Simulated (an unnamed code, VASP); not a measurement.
**Mn in VASP and in the unnamed code**

```
CELL_PARAMETERS angstrom
-1.33657 1.33657 3.43927
1.33657 -1.33657 3.43927
1.33657 1.33657 -3.43927
ATOMIC_POSITIONS crystal
Mn 0.15464 0.15464 0.00000
Mn 0.84536 0.84536 0.00000
```

Alike in both runs: functional PBE; k mesh 28 × 28 × 28; occupations gaussian, width 0.1 eV; no spin polarisation.

The unnamed code relaxed the structure, and its values are those at the end. VASP's run is a single point on that final structure, the one shown.

|  | VASP | unnamed code |
| --- | --- | --- |
| version | VASP 6.6.1 | unnamed code |
| potentials or method | VASP PAW PBE potentials, release 64 (Mn_sv) | scalar-relativistic, plane waves, PAW |
| plane-wave cutoff (eV) | 680 | 420 |
| valence electrons in the cell | 30 | 30 |

VASP gave:

```
gap on the k mesh at the Fermi level (eV) : none
pressure (GPa)                            : -1.1
rms of the force components (eV/Å)        : 0.011
```

Estimate the unnamed code's values.

gap on the k mesh at the Fermi level (eV): none; pressure (GPa): 0.0; rms of the force components (eV/Å): 0.001.

A gap of «none» marks a metal or a gap that the smearing closes.
